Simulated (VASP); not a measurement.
B15N16 (a cell with a defect), 31 atoms in the cell. The cell holds a defect, 31 atoms: a = 6.277 Å, b = 6.277 Å, c = 6.277 Å, α = 109.47°, β = 109.47°, γ = 109.47°. 

- Program: VASP 6.6.1
- Task: single point
- Functional: PBE
- Potentials or basis: VASP PAW PBE potentials, release 64 (B, N)
- Cutoff: 520 eV
- k mesh: 1 × 1 × 1
- Occupations: fermi-dirac, width 0.01 eV
- Spin: no spin polarisation
- Dipole correction: no
- Charge: -3
- Further INCAR settings: LREAL = Auto; ALGO = Normal; EDIFF = 1e-06; NBANDS = 84; NELECT = 128.0

Potentials or basis: VASP PAW PBE potentials, release 64 (B, N).

Launch:

```bash
$ cat potpaw_PBE.64/B/POTCAR potpaw_PBE.64/N/POTCAR > POTCAR
$ mpirun -np 1 vasp_gam > vasp.out
```

Hardware: 1 thread of AMD EPYC 9R45 96-Core Processor (Zen 5) (shared host).

**Question.** Estimate the wall time of this run.

**Answer.** It took 24 s on 1 thread of AMD EPYC 9R45 96-Core Processor (Zen 5) (shared host), peak memory 0.28 GiB. Counts: scf iterations 15, k points 1.
